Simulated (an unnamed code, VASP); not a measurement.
## Two plane-wave programs on CaO

```
CELL_PARAMETERS angstrom
0.00000 2.35395 2.35395
2.35395 0.00000 2.35395
2.35395 2.35395 0.00000
ATOMIC_POSITIONS crystal
Ca 0.00000 0.00000 0.00000
O 0.50000 0.50000 0.50000
```

Alike in both runs: functional LDA; k mesh 8 × 8 × 8; occupations gaussian, width 0.02 eV; no spin polarisation.

The unnamed code relaxed the structure, and its values are those at the end. VASP's run is a single point on that final structure, the one shown.

|  | VASP | unnamed code |
| --- | --- | --- |
| version | VASP 6.6.1 | unnamed code |
| potentials or method | VASP PAW LDA potentials, release 64 (Ca_sv, O) | scalar-relativistic, plane waves, PAW |
| plane-wave cutoff (eV) | 600 | 420 |
| valence electrons in the cell | 16 | 16 |

```tsv
	VASP	unnamed code	unnamed code less VASP
gap on the k mesh at the Fermi level (eV)	3.42	3.45	+0.030
least direct gap on the mesh (eV)	3.78	3.81	+0.030
pressure (GPa)	0.8	0.0	-0.85
```

LDA's correlation is that of Perdew and Zunger in VASP and of Perdew and Wang (1992) in the unnamed code.

Time and hardware:

- unnamed code: 1.3 s of wall time on 4 threads of an Intel Xeon 6975P-C (Granite Rapids), started by `dft run input.yaml --threads 4 --pin off --max-ram 8192MiB --backend cpu --events-out ev --progress --plain --runs-dir out`.

Each run was timed once on a host shared with other jobs, which can slow it. The unnamed code's time covers its whole relaxation, of 7 steps. The unnamed code was a development build.
